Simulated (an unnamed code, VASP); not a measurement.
# Two plane-wave programs on Y2Si3O

INCAR

```
SYSTEM = Y2Si3O
PREC = Accurate
ENCUT = 600
EDIFF = 1E-7
ISMEAR = 0
SIGMA = 0.1
LREAL = .False.
LASPH = .True.
NELM = 80
ALGO = Normal
ISIF = 3
LWAVE = .False.
LCHARG = .False.
GGA = PE
IBRION = 2
NSW = 90
EDIFFG = -0.04
```

File KPOINTS:

```
regular mesh
0
Gamma
  6 6 4
  0 0 0
```

POSCAR

```
Y2Si3O
1.0
    4.3144334800      0.0000000000      0.0000000000
   -2.1572167400      3.7364090000      0.0000000000
    0.0000000000      0.0000000000      6.8631498800
Y Si O
2 3 1
Direct
    0.6666666700      0.3333333300      0.7472822100
    0.3333333300      0.6666666700      0.2527177900
    0.6666666700      0.3333333300      0.3520774200
    0.3333333300      0.6666666700      0.6479225800
    0.0000000000      0.0000000000      0.5000000000
    0.0000000000      0.0000000000      0.0000000000
```

Input for the unnamed code:

```yaml
crystal:
  lattice:
    - [4.31443348, 0.0, 0.0]
    - [-2.15721674, 3.736409, 0.0]
    - [0.0, 0.0, 6.86314988]
  atoms:
    - { symbol: "Y", position: [0.66666667, 0.33333333, 0.74728221] }
    - { symbol: "Y", position: [0.33333333, 0.66666667, 0.25271779] }
    - { symbol: Si, position: [0.66666667, 0.33333333, 0.35207742] }
    - { symbol: Si, position: [0.33333333, 0.66666667, 0.64792258] }
    - { symbol: Si, position: [0.0, 0.0, 0.5] }
    - { symbol: O, position: [0.0, 0.0, 0.0] }
basis:
  ecutwfc: 420
kpoints:
  mp_grid: { grid: [6, 6, 4] }
hamiltonian:
  xc: pbe
scf:
  occupations: { method: gaussian, width: 0.1 }
  lower_state_search: "off"
output:
  forces: true
  stress: true
  eigenvalues: true
relax:
  adjacent_minimum: "off"
  f_tol: 0.04
  max_steps: 70
  cell: { stress_tol: 0.4 }
```

Change from the starting cell: species swapped into the Li3SmSb2 type (P-3m1, No. 164).

Alike in both runs: task relaxation of cell and atoms; functional PBE; k mesh 6 × 6 × 4; occupations gaussian, width 0.1 eV; no spin polarisation.

|  | VASP | unnamed code |
| --- | --- | --- |
| version | VASP 6.6.1 | unnamed code |
| potentials or method | VASP PAW PBE potentials, release 64 (Y_sv, Si, O) | scalar-relativistic, plane waves, PAW |
| plane-wave cutoff (eV) | 600 | 420 |
| valence electrons in the cell | 40 | 40 |

|  | VASP | unnamed code | unnamed code less VASP |
| --- | --- | --- | --- |
| gap on the k mesh at the Fermi level, each at its own relaxed structure (eV) | none | none | - |
| relaxed volume (Å³/atom) | 17.11 | 17.16 | +0.055 |
| relaxed length of the cell vector where the two differ most in proportion (Å) | 4.010 | 4.016 | +0.0062 |

A gap of «none» marks a metal or a gap that the smearing closes.

Run times:

|  | unnamed code | VASP |
| --- | --- | --- |
| wall time | 24 s | not given |
| run on | 1 thread | 1 core |
| processor | Intel Xeon Platinum 8488C (Sapphire Rapids) | Intel Xeon 6975P-C (Granite Rapids) |
| launch command | `dft run input.yaml --threads 1 --pin off --max-ram 2560MiB --backend cpu --events-out ev --progress --plain --runs-dir out` | `mpirun -np 1 vasp_std > vasp.out` |

Each run was timed once on a shared host, so it is rough. The unnamed code's time covers its whole relaxation, of 8 steps. The unnamed code was a development build. These times show the scale of the cost.
